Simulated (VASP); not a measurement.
# Si (Fd-3m) in VASP: settings compared

Aim: see how the results for Si move with the level of theory and the settings. Levels: PBE, r2SCAN. Tasks: single point.

Everything below comes from runs of VASP 6.6.1. Logs are shortened: lines on timing, memory, paths and dates and some standing lists are left out, and cuts for length are marked.

## Step 1: The cell of the first run

Symmetry: Fd-3m, No. 227, cubic system. Conventional cell: a = 5.431 Å, b = 5.431 Å, c = 5.431 Å, α = 90.00°, β = 90.00°, γ = 90.00°. Si (site symmetry -43m) has 4 Si at 2.35 Å within 3.1 Å.

## Step 2: Single point, PBE

Contents of INCAR:

```
SYSTEM = Si
PREC     = Accurate       ! precision mode
ENCUT    = 500            ! plane-wave cutoff, eV
EDIFF    = 1E-6           ! SCF threshold, eV
ISMEAR   = 0              ! smearing method
SIGMA    = 0.01           ! smearing width, eV
LREAL    = .False.        ! projectors in reciprocal space
LASPH    = .True.         ! aspherical terms in the spheres
NELM     = 120            ! most SCF steps
ALGO     = Normal         ! electronic algorithm
ISIF     = 2              ! what is computed and relaxed
LWAVE    = .False.        ! write WAVECAR
LCHARG   = .False.        ! write CHGCAR
GGA      = PE             ! functional
NBANDS   = 26             ! bands
GGA_COMPAT= .False.
```

Contents of KPOINTS:

```
Automatic mesh
0
Gamma
  4 4 4
  0 0 0
```

Contents of POSCAR:

```
Si
1.0
    5.4310000000      0.0000000000      0.0000000000
    0.0000000000      5.4310000000      0.0000000000
    0.0000000000      0.0000000000      5.4310000000
Si
8
Direct
    0.0000000000      0.0000000000      0.0000000000
    0.2500000000      0.2500000000      0.2500000000
    0.0000000000      0.5000000000      0.5000000000
    0.2500000000      0.7500000000      0.7500000000
    0.5000000000      0.0000000000      0.5000000000
    0.7500000000      0.2500000000      0.7500000000
    0.5000000000      0.5000000000      0.0000000000
    0.7500000000      0.7500000000      0.2500000000
```

Potentials or basis: VASP PAW PBE potentials, release 64 (Si).

Launch:

```
> cat potpaw_PBE.64/Si/POTCAR > POTCAR
> mpirun -np 1 vasp_std > vasp.out
```

OUTCAR:

```text
SYSTEM = Si
   PREC = Accurate
   ENCUT = 500
   EDIFF = 1E-6
   ISMEAR = 0
   LREAL = .False.
   LASPH = .True.
   NELM = 120
   ISIF = 2
   GGA = PE

 ion  position               nearest neighbor table
   1  0.000  0.000  0.000-   2 2.35   4 2.35   6 2.35   8 2.35
   2  0.250  0.250  0.250-   1 2.35   3 2.35   5 2.35   7 2.35
   3  0.000  0.500  0.500-   2 2.35   4 2.35   6 2.35   8 2.35
   4  0.250  0.750  0.750-   1 2.35   3 2.35   5 2.35   7 2.35
   5  0.500  0.000  0.500-   2 2.35   4 2.35   6 2.35   8 2.35
   6  0.750  0.250  0.750-   1 2.35   3 2.35   5 2.35   7 2.35
   7  0.500  0.500  0.000-   2 2.35   4 2.35   6 2.35   8 2.35
   8  0.750  0.750  0.250-   1 2.35   3 2.35   5 2.35   7 2.35

  LATTYP: Found a simple cubic cell.
 ALAT       =     5.4310000000

  Lattice vectors:

 A1 = (   5.4310000000,   0.0000000000,   0.0000000000)
 A2 = (   0.0000000000,   5.4310000000,   0.0000000000)
 A3 = (   0.0000000000,   0.0000000000,   5.4310000000)

Analysis of symmetry for initial positions (statically):
=====================================================================
 Subroutine PRICEL returns following result:

  LATTYP: Found a face centered cubic cell.
 ALAT       =     5.4310000000

  Lattice vectors:

 A1 = (   2.7155000000,  -2.7155000000,   0.0000000000)
 A2 = (   2.7155000000,   0.0000000000,   2.7155000000)
 A3 = (   0.0000000000,  -2.7155000000,   2.7155000000)

   4 primitive cells build up your supercell.

 Routine SETGRP: Setting up the symmetry group for a
 simple cubic supercell.

 Subroutine GETGRP returns: Found 48 space group operations
 (whereof 24 operations were pure point group operations)
 out of a pool of 48 trial point group operations.

The static configuration has the point symmetry T_d .
 The point group associated with its full space group is O_h .

Analysis of symmetry for dynamics (positions and initial velocities):
=====================================================================
 Subroutine PRICEL returns following result:

  LATTYP: Found a face centered cubic cell.
 ALAT       =     5.4310000000

  Lattice vectors:

 A1 = (   2.7155000000,  -2.7155000000,   0.0000000000)
 A2 = (   2.7155000000,   0.0000000000,   2.7155000000)
 A3 = (   0.0000000000,  -2.7155000000,   2.7155000000)

   4 primitive cells build up your supercell.

 Routine SETGRP: Setting up the symmetry group for a
 simple cubic supercell.

 Subroutine GETGRP returns: Found 48 space group operations
 (whereof 24 operations were pure point group operations)
 out of a pool of 48 trial point group operations.

The dynamic configuration has the point symmetry T_d .
 The point group associated with its full space group is O_h .

 Subroutine INISYM returns: Found 48 space group operations
 (whereof 24 operations are pure point group operations),
 and found     4 'primitive' translations

----------------------------------------------------------------------------------------

                                     Primitive cell

  volume of cell :      40.0479

  direct lattice vectors                    reciprocal lattice vectors
     2.715500000 -2.715500000  0.000000000     0.184128153 -0.184128153 -0.184128153
     2.715500000  0.000000000  2.715500000     0.184128153  0.184128153  0.184128153
     0.000000000 -2.715500000  2.715500000    -0.184128153 -0.184128153  0.184128153

  length of vectors
     3.840296929  3.840296929  3.840296929     0.318919316  0.318919316  0.318919316

  position of ions in fractional coordinates (direct lattice)
     0.000000000  0.000000000  0.000000000
     0.750000000  0.750000000  0.750000000

  ion indices of the primitive-cell ions
   primitive index   ion index
                 1           1
                 2           2

----------------------------------------------------------------------------------------

 KPOINTS: Automatic mesh

Automatic generation of k-mesh.
 Grid dimensions read from file:
 generate k-points for:    4    4    4

 Generating k-lattice:

  Cartesian coordinates                     Fractional coordinates (reciprocal lattice)
     0.046032038  0.000000000  0.000000000     0.250000000  0.000000000  0.000000000
     0.000000000  0.046032038  0.000000000     0.000000000  0.250000000  0.000000000
     0.000000000  0.000000000  0.046032038     0.000000000  0.000000000  0.250000000

  Length of vectors
     0.046032038  0.046032038  0.046032038

  Shift w.r.t. Gamma in fractional coordinates (k-lattice)
     0.000000000  0.000000000  0.000000000

 Subroutine IBZKPT returns following result:
 ===========================================

 Found     10 irreducible k-points:

 Following reciprocal coordinates:
            Coordinates               Weight
  0.000000  0.000000  0.000000      1.000000
  0.250000  0.000000  0.000000      6.000000
  0.500000  0.000000  0.000000      3.000000
  0.250000  0.250000  0.000000     12.000000
  0.500000  0.250000  0.000000     12.000000
  0.500000  0.500000  0.000000      3.000000
  0.250000  0.250000  0.250000      8.000000
  0.500000  0.250000  0.250000     12.000000
  0.500000  0.500000  0.250000      6.000000
  0.500000  0.500000  0.500000      1.000000
   k-points           NKPTS =     10   k-points in BZ     NKDIM =     10   number of bands    NBANDS=     26
   number of dos      NEDOS =    301   number of ions     NIONS =      8
   total plane-waves  NPLWV =  64000
   dimension x,y,z NGX =    40 NGY =   40 NGZ =   40
   dimension x,y,z NGXF=    80 NGYF=   80 NGZF=   80
   ions per type =               8
   NGX,Y,Z   is equivalent  to a cutoff of  12.24, 12.24, 12.24 a.u.
   NGXF,Y,Z  is equivalent  to a cutoff of  24.49, 24.49, 24.49 a.u.
 SYSTEM =  Si
   PREC   = accura    normal or accurate (medium, high low for compatibility)
   ISTART =      0    job   : 0-new  1-cont  2-samecut
   ICHARG =      2    charge: 1-file 2-atom 10-const
   ISPIN  =      1    spin polarized calculation?
   LNONCOLLINEAR =      F non collinear calculations
   LSORBIT =      F    spin-orbit coupling
   LASPH  =      T    aspherical Exc in radial PAW
   ENCUT  =  500.0 eV  36.75 Ry    6.06 a.u.   9.90  9.90  9.90*2*pi/ulx,y,z
   NELM   =    120;   NELMIN=  2; NELMDL= -5     # of ELM steps
   EDIFF  = 0.1E-05   stopping-criterion for ELM
   LREAL  =      F    real-space projection
   EDIFFG = 0.1E-04   stopping-criterion for IOM
   NSW    =      0    number of steps for IOM
   IBRION =     -1    ionic relax: 0-MD 1-quasi-New 2-CG
   NFREE  =      0    steps in history (QN), initial steepest desc. (CG)
   ISIF   =      2    stress and relaxation
   ISYM   =      2    0-nonsym 1-usesym 2-fastsym
   POTIM  = 0.5000    time-step for ionic-motion
   TEBEG  =    0.0;   TEEND  =   0.0 temperature during run
   PSTRESS=    0.0 pullay stress
   NELECT =      32.0000    total number of electrons
   NUPDOWN=      -1.0000    fix difference up-down
   EMIN   =  10.00;   EMAX   =-10.00  energy-range for DOS
   EFERMI =   0.00;   METHOD = LEGACY
   ISMEAR =     0;   SIGMA  =   0.01  broadening in eV -4-tet -1-fermi 0-gaus
   EFERMI_NEDOS =   21; number of points for ismear=-14 and -15
   IALGO  =     38    algorithm
   IMIX   =      4    mixing-type and parameters
     AMIX     =   0.40;   BMIX     =  1.00
     AMIX_MAG =   1.60;   BMIX_MAG =  1.00
  volume/ion in A,a.u.               =      20.02       135.13
  Fermi-wavevector in a.u.,A,eV,Ry     =   0.956999  1.808467 12.460868  0.915848
  Thomas-Fermi vector in A             =   2.085978
   LORBIT       =      0    0 simple, 1 ext, 2 COOP (PROOUT), +10 PAW based schemes
   GGA     = PE    functional components
   LHFCALC =     F    Hartree Fock is set to
   AEXX    =    0.0000 exact exchange contribution
   IVDW    =     0    specifies the selected vdW correction
   LEPSILON=     F    determine dielectric tensor
   LRPA    =     F    only Hartree local field effects (RPA)
 non-spin polarized calculation
 Gauss-broadening in eV      SIGMA  =   0.01
  energy-cutoff  :      500.00
  volume of cell :      160.19
 maximum number of plane-waves:      4076
 NGX is ok and might be reduce to    40

 number of electron      32.0000004 magnetization

 Free energy of the ion-electron system (eV)
  ---------------------------------------------------
  ext. energy  EPLUGINS =         0.00000000
  ---------------------------------------------------
  free energy    TOTEN  =       -43.35931301 eV

  energy without entropy =      -43.35931301  energy(sigma->0) =      -43.35931301

 E-fermi :   5.9113     XC(G=0):  -9.4074

 val. band max:        5.8262452734   @ k =   0.0000   0.0000   0.0000
 cond. band min:       6.4421512822   @ k =   0.2500   0.0000   0.0000
 fundamental gap:      0.6159060088
 Fermi energy:         5.9112632118

 k-point     1 :       0.0000    0.0000    0.0000
  band No.  band energies     occupation
      1      -6.1304      2.00000
      2      -1.9865      2.00000
      3      -1.9865      2.00000
      4      -1.9865      2.00000
      5      -1.9865      2.00000
      6      -1.9865      2.00000
[... 18 lines left out ...]
     25       8.3911      0.00000
     26       9.1983      0.00000

 k-point     2 :       0.2500    0.0000    0.0000
  band No.  band energies     occupation
      1      -5.8575      2.00000
      2      -3.7361      2.00000
      3      -1.9085      2.00000
      4      -1.9085      2.00000
      5      -1.9085      2.00000
      6      -1.9085      2.00000
[... 18 lines left out ...]
     25       9.5305      0.00000
     26      10.2286      0.00000

 k-point     3 :       0.5000    0.0000    0.0000
  band No.  band energies     occupation
      1      -5.0485      2.00000
      2      -5.0485      2.00000
      3      -1.8227      2.00000
      4      -1.8227      2.00000
      5      -1.8227      2.00000
      6      -1.8227      2.00000
[... 18 lines left out ...]
     25      10.8310      0.00000
     26      10.8310      0.00000

 k-point     4 :       0.2500    0.2500    0.0000
  band No.  band energies     occupation
      1      -5.5901      2.00000
      2      -3.5376      2.00000
      3      -3.5376      2.00000
      4      -2.4003      2.00000
      5      -1.3966      2.00000
      6      -0.1342      2.00000
[... 18 lines left out ...]
     25       9.9542      0.00000
     26      11.3848      0.00000

 k-point     5 :       0.5000    0.2500    0.0000
  band No.  band energies     occupation
      1      -4.8011      2.00000
      2      -4.8011      2.00000
      3      -3.0135      2.00000
      4      -3.0135      2.00000
      5      -0.7388      2.00000
      6      -0.7388      2.00000
[... 18 lines left out ...]
     25      10.3703      0.00000
     26      10.3703      0.00000

 k-point     6 :       0.5000    0.5000    0.0000
  band No.  band energies     occupation
      1      -4.0868      2.00000
      2      -4.0868      2.00000
      3      -4.0868      2.00000
      4      -4.0868      2.00000
      5       0.3497      2.00000
      6       0.3497      2.00000
[... 18 lines left out ...]
     25      10.9576      0.00000
     26      10.9576      0.00000

 k-point     7 :       0.2500    0.2500    0.2500
  band No.  band energies     occupation
      1      -5.3308      2.00000
      2      -3.4127      2.00000
      3      -3.4127      2.00000
      4      -3.4127      2.00000
      5      -0.5525      2.00000
      6      -0.5525      2.00000
[... 18 lines left out ...]
     25      10.2735      0.00000
     26      11.5747      0.00000

 k-point     8 :       0.5000    0.2500    0.2500
  band No.  band energies     occupation
      1      -4.5740      2.00000
      2      -4.5740      2.00000
      3      -3.2607      2.00000
      4      -3.2607      2.00000
      5      -0.9561      2.00000
      6      -0.9561      2.00000
[... 18 lines left out ...]
     25      10.2904      0.00000
     26      10.2904      0.00000

 k-point     9 :       0.5000    0.5000    0.2500
  band No.  band energies     occupation
      1      -3.9573      2.00000
      2      -3.9573      2.00000
      3      -3.9573      2.00000
      4      -3.9573      2.00000
      5      -0.5472      2.00000
      6      -0.5472      2.00000
[... 18 lines left out ...]
     25       9.6947      0.00000
     26       9.6947      0.00000

 k-point    10 :       0.5000    0.5000    0.5000
  band No.  band energies     occupation
      1      -3.7994      2.00000
      2      -3.7994      2.00000
      3      -3.7994      2.00000
      4      -3.7994      2.00000
      5      -1.1390      2.00000
      6      -1.1390      2.00000
[... 18 lines left out ...]
     25       9.1661      0.00000
     26       9.1661      0.00000

------------------------ aborting loop because EDIFF is reached ----------------------------------------

  FORCE on cell =-STRESS in cart. coord.  units (eV):
  Direction    XX          YY          ZZ          XY          YZ          ZX
  --------------------------------------------------------------------------------------
  -------------------------------------------------------------------------------------
  Total        1.9472558      1.9472558      1.9472558      0.0000000     -0.0000000     -0.0000000
  in kB       19.4757499     19.4757499     19.4757499      0.0000000     -0.0000000     -0.0000000
  external PRESSURE =      19.4757499 kB  Pullay stress =       0.0000000 kB

 VOLUME and BASIS-vectors are now :
 -----------------------------------------------------------------------------
  energy-cutoff  :      500.00
  volume of cell :      160.19
      direct lattice vectors                 reciprocal lattice vectors
     5.431000000  0.000000000  0.000000000     0.184128153  0.000000000  0.000000000
     0.000000000  5.431000000  0.000000000     0.000000000  0.184128153  0.000000000
     0.000000000  0.000000000  5.431000000     0.000000000  0.000000000  0.184128153

 POSITION                                       TOTAL-FORCE (eV/Angst)
 -----------------------------------------------------------------------------------
      0.00000      0.00000      0.00000         0.000000      0.000000      0.000000
      1.35775      1.35775      1.35775        -0.000000      0.000000      0.000000
      0.00000      2.71550      2.71550        -0.000000     -0.000000     -0.000000
      1.35775      4.07325      4.07325         0.000000      0.000000      0.000000
      2.71550      0.00000      2.71550         0.000000     -0.000000     -0.000000
      4.07325      1.35775      4.07325         0.000000     -0.000000     -0.000000
      2.71550      2.71550      0.00000        -0.000000      0.000000     -0.000000
      4.07325      4.07325      1.35775         0.000000     -0.000000     -0.000000
 -----------------------------------------------------------------------------------
    total drift:                                0.000000     -0.000000     -0.000000

  FREE ENERGIE OF THE ION-ELECTRON SYSTEM (eV)
  ---------------------------------------------------
  free  energy   TOTEN  =       -43.3593130090 eV

  energy  without entropy=      -43.3593130090  energy(sigma->0) =      -43.35931301
```

It took 35 s on 1 thread of Intel Xeon 8481C, shared host; peak memory 0.23 GiB.

Results:

- Free energy: -43.3593 eV
- Pressure: 1.9 GPa
- Band gap on the k mesh: 0.62 eV

## Step 3: Single point, r2SCAN

POSCAR is that of step 2.

Contents of INCAR.step1:

```
ALGO = Normal ; EDIFF = 1E-5
ENCUT = 550 ; GGA = PE
GGA_COMPAT = F ; ISMEAR = 0
LASPH = T ; LCHARG = F
LREAL = F ; LWAVE = T
NBANDS = 26 ; NELM = 120
PREC = Accurate ; SIGMA = 0.01
```

Contents of INCAR.step2:

```
ALGO = Normal ; EDIFF = 1E-6
ENCUT = 550 ; GGA_COMPAT = F
ISIF = 2 ; ISMEAR = 0
ISTART = 1 ; LASPH = T
LCHARG = F ; LMIXTAU = T
LREAL = F ; LWAVE = F
METAGGA = R2SCAN ; NBANDS = 26
NELM = 120 ; PREC = Accurate
SIGMA = 0.01
```

Contents of KPOINTS:

```
k-points
0
Gamma
  4 4 4
```

Potentials or basis: VASP PAW PBE potentials, release 64 (Si).

Launch:

```
> cat potpaw_PBE.64/Si/POTCAR > POTCAR
> cp INCAR.step1 INCAR
> mpirun -np 1 vasp_std > vasp.out
> cp INCAR.step2 INCAR
> mpirun -np 1 vasp_std > vasp.out
```

Wall time 99 s (1 thread of Intel Xeon 8481C, shared host); peak memory 0.28 GiB.

The run converged. Its results:

* Free energy: -70.1824 eV
* Pressure: 0.5 GPa
* Band gap on the k mesh: 0.81 eV

Levels at points of the mesh, in eV from the valence-band top:
```tsv
k point	band 14	band 15	band 16	band 17	band 18	band 19
(0.00, 0.00, 0.00)	0.00	0.00	0.00	0.92	0.92	0.92
(0.50, 0.00, 0.00)	-1.99	-1.99	-1.99	1.33	1.33	3.45
(0.50, 0.50, 0.00)	-1.41	-1.41	-1.41	2.73	2.73	2.73
(0.50, 0.50, 0.50)	-1.27	-1.27	-1.27	1.88	1.88	1.88
```

Caveat: the PAW data sets were made with another functional, which shifts forces and pressure a little. A k mesh can miss the band edges.
